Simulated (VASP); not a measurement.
# P (C2/c) in VASP: a series of runs

The runs below take P through single point, with PBEsol.

All numbers are computed with VASP 6.6.1; they aren't measurements. Logs are shortened: lines on timing, memory, paths and dates and some standing lists are left out, and cuts for length are marked.

**1. The cell of the first run**

The typed cell holds 2 atoms: a = 3.787 Å, b = 3.787 Å, c = 3.266 Å, α = 90.00°, β = 90.00°, γ = 141.29°.

**2. Single point, PBEsol (14.64 Å³/atom)**

The input, INCAR:

```
PREC = Accurate
ENCUT = 500
EDIFF = 1E-6
ISMEAR = -1
SIGMA = 0.1
LREAL = False
LASPH = True
NELM = 120
ALGO = Normal
ISIF = 2
LWAVE = False
LCHARG = False
GGA = PS
NBANDS = 12
GGA_COMPAT = False
```

The input, KPOINTS:

```
Automatic mesh
0
Gamma
  14 14 11
```

The input, POSCAR:

```
P
1.0
   -2.3586112480      2.6940725864      1.2322641778
    2.6940725864     -2.3586112480      1.2322641778
    2.2674185913      2.2674185913     -0.6178661223
P
2
Direct
    0.9752700720      0.0247299280      1.0000000000
    0.7747299280      0.2252700720      0.5000000000
```

Potentials or basis: VASP PAW PBE potentials, release 64 (P).

Launch:

```
cat potpaw_PBE.64/P/POTCAR > POTCAR
mpirun -np 1 vasp_std > vasp.out
```

OUTCAR:

```text
PREC = Accurate
   ENCUT = 500
   EDIFF = 1E-6
   ISMEAR = -1
   LREAL = False
   LASPH = True
   NELM = 120
   ISIF = 2
   GGA = PS

 ion  position               nearest neighbor table
   1  0.975  0.025  0.000-   2 2.17   2 2.17
   2  0.775  0.225  0.500-   1 2.17   1 2.17

  LATTYP: Found a base centered monoclinic cell.
 ALAT       =     2.5097746183
 B/A-ratio  =     2.8470978840
 C/A-ratio  =     1.3011520402
 COS(beta)  =    -0.0001813132

  Lattice vectors:

 A1 = (  -2.3586112480,   2.6940725864,   1.2322641778)
 A2 = (   2.6940725864,  -2.3586112480,   1.2322641778)
 A3 = (   2.2674185913,   2.2674185913,  -0.6178661223)

Analysis of symmetry for initial positions (statically):
=====================================================================
 Subroutine PRICEL returns:
 Original cell was already a primitive cell.

 Routine SETGRP: Setting up the symmetry group for a
 base centered monoclinic supercell.

 Subroutine GETGRP returns: Found  4 space group operations
 (whereof  2 operations were pure point group operations)
 out of a pool of  4 trial point group operations.

The static configuration has the point symmetry C_2 .
 The point group associated with its full space group is C_2h.

Analysis of symmetry for dynamics (positions and initial velocities):
=====================================================================
 Subroutine PRICEL returns:
 Original cell was already a primitive cell.

 Routine SETGRP: Setting up the symmetry group for a
 base centered monoclinic supercell.

 Subroutine GETGRP returns: Found  4 space group operations
 (whereof  2 operations were pure point group operations)
 out of a pool of  4 trial point group operations.

The dynamic configuration has the point symmetry C_2 .
 The point group associated with its full space group is C_2h.

 Subroutine INISYM returns: Found  4 space group operations
 (whereof  2 operations are pure point group operations),
 and found     1 'primitive' translations

----------------------------------------------------------------------------------------

                                     Primitive cell

  volume of cell :      29.2823

  direct lattice vectors                    reciprocal lattice vectors
    -2.358611248  2.694072586  1.232264178    -0.045650597  0.152264022  0.391245374
     2.694072586 -2.358611248  1.232264178     0.152264022 -0.045650597  0.391245374
     2.267418591  2.267418591 -0.617866122     0.212628432  0.212628432 -0.057884194

  length of vectors
     3.786759713  3.786759713  3.265598365     0.422304691  0.422304691  0.306222598

  position of ions in fractional coordinates (direct lattice)
     0.975270072  0.024729928  0.000000000
     0.774729928  0.225270072  0.500000000

  ion indices of the primitive-cell ions
   primitive index   ion index
                 1           1
                 2           2

----------------------------------------------------------------------------------------

 KPOINTS: Automatic mesh

Automatic generation of k-mesh.
 Grid dimensions read from file:
 generate k-points for:   14   14   11

 Generating k-lattice:

  Cartesian coordinates                     Fractional coordinates (reciprocal lattice)
    -0.003260757  0.010876002  0.027946098     0.071428571  0.000000000  0.000000000
     0.010876002 -0.003260757  0.027946098     0.000000000  0.071428571  0.000000000
     0.019329857  0.019329857 -0.005262199     0.000000000  0.000000000  0.090909091

  Length of vectors
     0.030164621  0.030164621  0.027838418

  Shift w.r.t. Gamma in fractional coordinates (k-lattice)
     0.000000000  0.000000000  0.000000000

 Subroutine IBZKPT returns following result:
 ===========================================

 Found    582 irreducible k-points:

 Following reciprocal coordinates:
            Coordinates               Weight
  0.000000  0.000000  0.000000      1.000000
  0.071429  0.000000  0.000000      4.000000
  0.142857  0.000000  0.000000      4.000000
  0.214286  0.000000  0.000000      4.000000
  0.285714  0.000000 -0.000000      4.000000
  0.357143  0.000000  0.000000      4.000000
[... 16 lines left out ...]
  0.214286  0.142857  0.000000      4.000000
  0.285714  0.142857 -0.000000      4.000000
 [... further k-points ...]
   k-points           NKPTS =    582   k-points in BZ     NKDIM =    582   number of bands    NBANDS=     12
   number of dos      NEDOS =    301   number of ions     NIONS =      2
   total plane-waves  NPLWV =  18816
   dimension x,y,z NGX =    28 NGY =   28 NGZ =   24
   dimension x,y,z NGXF=    56 NGYF=   56 NGZF=   48
   ions per type =               2
   NGX,Y,Z   is equivalent  to a cutoff of  12.29, 12.29, 12.22 a.u.
   NGXF,Y,Z  is equivalent  to a cutoff of  24.59, 24.59, 24.44 a.u.
 SYSTEM =  unknown system
   PREC   = accura    normal or accurate (medium, high low for compatibility)
   ISTART =      0    job   : 0-new  1-cont  2-samecut
   ICHARG =      2    charge: 1-file 2-atom 10-const
   ISPIN  =      1    spin polarized calculation?
   LNONCOLLINEAR =      F non collinear calculations
   LSORBIT =      F    spin-orbit coupling
   LASPH  =      T    aspherical Exc in radial PAW
   ENCUT  =  500.0 eV  36.75 Ry    6.06 a.u.   6.90  6.90  5.95*2*pi/ulx,y,z
   NELM   =    120;   NELMIN=  2; NELMDL= -5     # of ELM steps
   EDIFF  = 0.1E-05   stopping-criterion for ELM
   LREAL  =      F    real-space projection
   EDIFFG = 0.1E-04   stopping-criterion for IOM
   NSW    =      0    number of steps for IOM
   IBRION =     -1    ionic relax: 0-MD 1-quasi-New 2-CG
   NFREE  =      0    steps in history (QN), initial steepest desc. (CG)
   ISIF   =      2    stress and relaxation
   ISYM   =      2    0-nonsym 1-usesym 2-fastsym
   POTIM  = 0.5000    time-step for ionic-motion
   TEBEG  =    0.0;   TEEND  =   0.0 temperature during run
   PSTRESS=    0.0 pullay stress
   NELECT =      10.0000    total number of electrons
   NUPDOWN=      -1.0000    fix difference up-down
   EMIN   =  10.00;   EMAX   =-10.00  energy-range for DOS
   EFERMI =   0.00;   METHOD = LEGACY
   ISMEAR =    -1;   SIGMA  =   0.10  broadening in eV -4-tet -1-fermi 0-gaus
   EFERMI_NEDOS =   21; number of points for ismear=-14 and -15
   IALGO  =     38    algorithm
   IMIX   =      4    mixing-type and parameters
     AMIX     =   0.40;   BMIX     =  1.00
     AMIX_MAG =   1.60;   BMIX_MAG =  1.00
  volume/ion in A,a.u.               =      14.64        98.80
  Fermi-wavevector in a.u.,A,eV,Ry     =   1.144300  2.162414 17.815780  1.309423
  Thomas-Fermi vector in A             =   2.280993
   LORBIT       =      0    0 simple, 1 ext, 2 COOP (PROOUT), +10 PAW based schemes
   GGA     = PS    functional components
   LHFCALC =     F    Hartree Fock is set to
   AEXX    =    0.0000 exact exchange contribution
   IVDW    =     0    specifies the selected vdW correction
   LEPSILON=     F    determine dielectric tensor
   LRPA    =     F    only Hartree local field effects (RPA)
 non-spin polarized calculation
  energy-cutoff  :      500.00
  volume of cell :       29.28
 maximum number of plane-waves:       760
   NGX = 13   NGY = 13   NGZ = 11

 number of electron      10.0000000 magnetization

 number of electron       9.9999999 magnetization

 Free energy of the ion-electron system (eV)
  ---------------------------------------------------
  ext. energy  EPLUGINS =         0.00000000
  ---------------------------------------------------
  free energy    TOTEN  =       -11.20126990 eV

  energy without entropy =      -11.18197093  energy(sigma->0) =      -11.19162042

 E-fermi :   9.5429     XC(G=0): -11.3320

 val. band max:        9.5360381462   @ k =  -0.3571   0.2143   0.0000
 cond. band min:       9.5461170207   @ k =  -0.2857  -0.0000   0.2727
 fundamental gap:      0.0100788745
 Fermi energy:         9.5429161172

 k-point     1 :       0.0000    0.0000    0.0000
  band No.  band energies     occupation
      1      -7.2913      2.00000
      2       2.5385      2.00000
      3       4.1970      2.00000
      4       4.6470      2.00000
      5       9.5816      0.80909
      6      14.0570      0.00000
      7      14.8026      0.00000
      8      16.2642      0.00000
      9      16.8730      0.00000
     10      16.9951      0.00000
     11      17.5303      0.00000
     12      22.5019      0.00000

 k-point     2 :       0.0714    0.0000    0.0000
  band No.  band energies     occupation
      1      -7.1708      2.00000
      2       2.4630      2.00000
      3       4.4626      2.00000
      4       4.7462      2.00000
      5       9.6983      0.34919
      6      12.5917      0.00000
      7      14.7217      0.00000
      8      15.2599      0.00000
      9      17.0300      0.00000
     10      17.7869      0.00000
     11      18.2721      0.00000
     12      23.5949      0.00000

 k-point     3 :       0.1429    0.0000    0.0000
  band No.  band energies     occupation
      1      -6.8117      2.00000
      2       2.3655      2.00000
      3       5.0394      2.00000
      4       5.1119      2.00000
      5       9.9952      0.02148
      6      10.3049      0.00098
      7      13.4555      0.00000
      8      14.5682      0.00000
      9      17.0957      0.00000
     10      18.4282      0.00000
     11      20.2957      0.00000
     12      23.5502      0.00000
[... 286 lines left out ...]
 k-point    23 :       0.2143    0.1429    0.0000
  band No.  band energies     occupation
      1      -4.6742      2.00000
      2       3.4622      2.00000
      3       4.8881      2.00000
      4       6.6440      2.00000
      5       6.6934      2.00000
      6       7.4485      2.00000
      7      12.3121      0.00000
      8      15.5568      0.00000
      9      16.9412      0.00000
     10      17.9833      0.00000
     11      19.8953      0.00000
     12      20.6257      0.00000

 k-point    24 :       0.2857    0.1429   -0.0000
  band No.  band energies     occupation
      1      -3.6679      2.00000
      2       1.9659      2.00000
      3       4.5435      2.00000
      4       6.1946      2.00000
      5       7.2616      2.00000
      6       8.6200      1.99980
      7      13.0129      0.00000
      8      14.9274      0.00000
      9      16.2121      0.00000
     10      17.1823      0.00000
     11      18.5420      0.00000
     12      20.8115      0.00000

 [... further k-points ...]
[... 5 lines left out ...]
  --------------------------------------------------------------------------------------
  -------------------------------------------------------------------------------------
  Total        1.9319613      1.9319613      1.5709502      0.2910336     -0.0913191     -0.0913191
  in kB      105.7071567    105.7071567     85.9544535     15.9238890     -4.9965173     -4.9965175
  external PRESSURE =      99.1229223 kB  Pullay stress =       0.0000000 kB

 VOLUME and BASIS-vectors are now :
 -----------------------------------------------------------------------------
  energy-cutoff  :      500.00
  volume of cell :       29.28
      direct lattice vectors                 reciprocal lattice vectors
    -2.358611248  2.694072586  1.232264178    -0.045650597  0.152264022  0.391245374
     2.694072586 -2.358611248  1.232264178     0.152264022 -0.045650597  0.391245374
     2.267418591  2.267418591 -0.617866122     0.212628432  0.212628432 -0.057884194

 POSITION                                       TOTAL-FORCE (eV/Angst)
 -----------------------------------------------------------------------------------
     -2.23366      2.56912      1.23226        -0.492014      0.492014     -0.000000
     -0.08668      2.68956      0.92333         0.492014     -0.492014      0.000000
 -----------------------------------------------------------------------------------
    total drift:                                0.000000     -0.000000      0.000000

  FREE ENERGIE OF THE ION-ELECTRON SYSTEM (eV)
  ---------------------------------------------------
  free  energy   TOTEN  =       -11.2012699041 eV

  energy  without entropy=      -11.1819709344  energy(sigma->0) =      -11.19162042
```

Wall time 2.6 min (1 thread of Oxide Virtual Turin-like, shared host); peak memory 0.23 GiB.

Results:

```yaml
Free_energy: -11.2013 eV
Pressure: 9.9 GPa
Largest_force: 0.696 eV/Å
Band_gap_on_the_k_mesh: zero (bands 5 and 6 overlap by 9.27 eV)
```

Forces on the atoms (eV/Å):
```
P   -0.492  0.492  0.000
P    0.492 -0.492  0.000
```

Stress tensor (GPa, compression positive):
```
10.57  1.59 -0.50
 1.59 10.57 -0.50
-0.50 -0.50  8.60
```

Caveat: the cell stands under pressure; the PAW data sets were made with another functional, which shifts forces and pressure a little.

**3. Single point, PBEsol (17.19 Å³/atom)**

This run uses another cell than the first one, of 17.19 Å³/atom.

The input, INCAR:

```
SYSTEM = P
PREC     = Accurate       ! precision mode
ENCUT    = 500            ! plane-wave cutoff, eV
EDIFF    = 1E-6           ! SCF threshold, eV
ISMEAR   = -1             ! smearing method
SIGMA    = 0.1            ! smearing width, eV
LREAL    = .FALSE.        ! projectors in reciprocal space
LASPH    = .TRUE.         ! aspherical terms in the spheres
NELM     = 120            ! most SCF steps
ALGO     = Normal         ! electronic algorithm
ISIF     = 2              ! what is computed and relaxed
LWAVE    = .FALSE.        ! write WAVECAR
LCHARG   = .FALSE.        ! write CHGCAR
GGA      = PS             ! functional
NBANDS   = 12             ! bands
GGA_COMPAT= .FALSE.
```

The input, KPOINTS:

```
regular mesh
0
G
  14 14 11
  0 0 0
```

The input, POSCAR:

```
P
1.0
   -2.4881029226      2.8419816455      1.2999175277
    2.8419816455     -2.4881029226      1.2999175277
    2.3919036376      2.3919036376     -0.6517879985
P
2
Direct
    0.9752700720      0.0247299280      1.0000000000
    0.7747299280      0.2252700720      0.5000000000
```

Potentials or basis: VASP PAW PBE potentials, release 64 (P).

Launch:

```
cat potpaw_PBE.64/P/POTCAR > POTCAR
mpirun -np 1 vasp_std > vasp.out
```

Wall time 3.9 min (1 thread of Oxide Virtual Turin-like, shared host); peak memory 0.26 GiB.

The run converged. Its results:

| Property | Result |
| --- | --- |
| Free energy | -11.2215 eV |
| Pressure | -6.5 GPa |
| Largest force | 0.557 eV/Å |
| Band gap on the k mesh | zero (bands 5 and 6 overlap by 7.91 eV) |

Forces in eV/Å, atoms in the order of the input:
```
P    0.394 -0.394  0.000
P   -0.394  0.394  0.000
```

Stress tensor (GPa, compression positive):
```
-6.85 -0.99  0.27
-0.99 -6.85  0.27
 0.27  0.27 -5.94
```

Levels at points of the mesh, in eV from the Fermi level:
| k point | band 1 | band 2 | band 3 | band 4 | band 5 | band 6 | band 7 | band 8 | band 9 | band 10 |
| --- | --- | --- | --- | --- | --- | --- | --- | --- | --- | --- |
| (0.00, 0.00, 0.00) | -15.25 | -7.13 | -4.50 | -4.22 | 0.71 | 3.80 | 4.50 | 6.14 | 6.31 | 7.51 |
| (0.50, 0.00, 0.00) | -11.66 | -7.62 | -4.97 | -3.50 | -1.75 | 0.77 | 2.72 | 4.13 | 6.93 | 7.78 |
| (0.50, 0.50, 0.00) | -14.13 | -10.95 | -3.35 | -0.58 | -0.01 | 0.76 | 2.97 | 7.06 | 8.03 | 9.01 |

Caveat: the cell stands under tension; the PAW data sets were made with another functional, which shifts forces and pressure a little.

**4. Single point, PBEsol**

This run uses another cell than the first one, of 15.91 Å³/atom.

The input, INCAR:

```
ALGO = Normal
EDIFF = 1E-6
ENCUT = 500
GGA = PS
GGA_COMPAT = F
ISIF = 2
ISMEAR = -1
ISYM = 0
LASPH = T
LCHARG = F
LREAL = F
LWAVE = F
NBANDS = 12
NELM = 120
PREC = Accurate
SIGMA = 0.1
```

The input, KPOINTS:

```
k-points
0
Gamma
  13 13 9
```

The input, POSCAR:

```
P
1.0
   -2.4250856934      2.7700015811      1.2669939697
    2.7700015811     -2.4250856934      1.2669939697
    2.3313228882      2.3313228882     -0.6352798897
P
2
Direct
    0.9752700720      0.0247299280      1.0000000000
    0.7747299280      0.2252700720      0.5000000000
```

Launch:

```
cat potpaw_PBE.64/P/POTCAR > POTCAR
mpirun -np 1 vasp_std > vasp.out
```

Run time: 3.3 min. Hardware: 1 thread of Oxide Virtual Turin-like, shared host; peak memory 0.27 GiB.

Results (log left out):

* Free energy: -11.2782 eV
* Pressure: 0.0 GPa
* Largest force: 0.038 eV/Å
* Band gap on the k mesh: zero (bands 5 and 6 overlap by 8.36 eV)

Forces on the atoms (eV/Å):
```
P    0.027 -0.027  0.000
P   -0.027  0.027  0.000
```

Stress tensor (GPa, compression positive):
```
-0.07 -0.02  0.04
-0.02 -0.07  0.04
 0.04  0.04  0.14
```

Levels at points of the mesh, in eV from the Fermi level:
```
           k point  band 2  band 3  band 4  band 5  band 6  band 7  band 8  band 9
(0.00, 0.00, 0.00)   -7.12   -4.94   -4.59    0.36    4.08    4.80    6.35    6.79
```

Caveat: the PAW data sets were made with another functional, which shifts forces and pressure a little.

**5. Summary**

```csv
cell,k mesh,gap on the mesh (eV),pressure (GPa),largest force (eV/Å)
"a = 3.787, b = 3.787, c = 3.266 Å, angles 90.0, 90.0, 141.3°, 2 atoms",14 × 14 × 11,none,9.9,0.70
"a = 3.995, b = 3.995, c = 3.445 Å, angles 90.0, 90.0, 141.3°, 2 atoms",14 × 14 × 11,none,-6.5,0.56
"a = 3.893, b = 3.893, c = 3.358 Å, angles 90.0, 90.0, 141.3°, 2 atoms",13 × 13 × 9,none,0.0,0.04
```

Alike in all rows: task single point; level PBEsol; potentials or basis VASP PAW PBE potentials, release 64 (P); no spin polarisation; cutoff (eV) 500; smearing fermi-dirac 0.1 eV.

Caveats: the PAW data sets were made with another functional, which shifts forces and pressure a little; the cell stands under pressure (at least some runs); the cell stands under tension (at least some runs).

Total energies depend on the potentials used, so only differences within one code and one set of settings carry meaning.

The gap in the log of VASP goes by the Fermi energy; the results here count the filled bands.